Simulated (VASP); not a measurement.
Wanted: the native input for a VASP 6.6.1 run.

```
Task                   : single point
Functional             : PBE
Potentials or basis    : VASP PAW PBE potentials, release 64 (Rb_sv)
Cutoff                 : 520 eV
k mesh                 : 1 × 1 × 1, shifted
Occupations            : gaussian, width 0.1 eV
Spin                   : no spin polarisation
Dipole correction      : no
Further INCAR settings : LREAL = Auto; ALGO = Normal; EDIFF = 1e-07; NBANDS = 106; ISYM = 0
```

The structure of Rb lies in POSCAR:

```
Rb
1.0
   12.8973089997      0.9113968156      1.7794277252
    0.9696824136     11.1312139034      1.4358853970
    1.8498378925      1.3829077416     13.5276454586
Rb
20
Direct
    0.7860562344      0.3565724429      0.7727825005
    0.4514627152      0.6574821970      0.8469768637
    0.3966484118      0.2043357333      0.3973886172
    0.3895414485      0.7062976944      0.2137542157
    0.0697255929      0.4559460911      0.4134103120
    0.6838363556      0.1114851085      0.5963643895
    0.4591416810      0.2886414166      0.0586629293
    0.3948229150      0.8027201945      0.5254371239
    0.7471698518      0.5335164609      0.0446773865
    0.7601188365      0.0692192186      0.2223138119
    0.3568104134      0.3831073461      0.6759845865
    0.7186100537      0.9383796054      0.9303020638
    0.0856093225      0.0772120719      0.7168329022
    0.0779542618      0.9777600589      0.3795066845
    0.3391047389      0.0267843706      0.9159126014
    0.0474794242      0.6515347398      0.7466287809
    0.7738027635      0.7352837248      0.5529982302
    0.0802100140      0.3174133634      0.0709607429
    0.6870804058      0.4845408125      0.3813432595
    1.0476584971      0.7687859405      0.0850116211
```

One way to write it, as run:

INCAR

```
PREC     = Accurate       # precision mode
ENCUT    = 520            # plane-wave cutoff, eV
EDIFF    = 1E-7           # SCF threshold, eV
ISMEAR   = 0              # smearing method
SIGMA    = 0.1            # smearing width, eV
LREAL    = Auto         
LASPH    = True           # aspherical terms in the spheres
NELM     = 100            # most SCF steps
ALGO     = Normal         # electronic algorithm
ISIF     = 2              # what is computed and relaxed
LWAVE    = False          # write WAVECAR
LCHARG   = False          # write CHGCAR
GGA      = PE             # functional
NBANDS   = 106            # bands
ISYM     = 0
```

KPOINTS

```
Automatic mesh
0
Gamma
  1 1 1
  0.25 0.25 0.25
```

Potentials or basis: VASP PAW PBE potentials, release 64 (Rb_sv).

The run is started by

```bash
$ cat potpaw_PBE.64/Rb_sv/POTCAR > POTCAR
$ mpirun -np 1 vasp_std > vasp.out
```

Results of the run:

| Property | Result |
| --- | --- |
| Pressure | 0.0 GPa |
| Largest force | 0.036 eV/Å |

Caveat: the k points lie up to 0.58 Å⁻¹ apart; the atoms stand as in a frame of molecular dynamics.

It took 6.2 min on 1 thread of Intel(R) Xeon(R) Platinum 8375C CPU @ 2.90GHz (Ice Lake), on a shared host, peak memory 1.5 GiB.
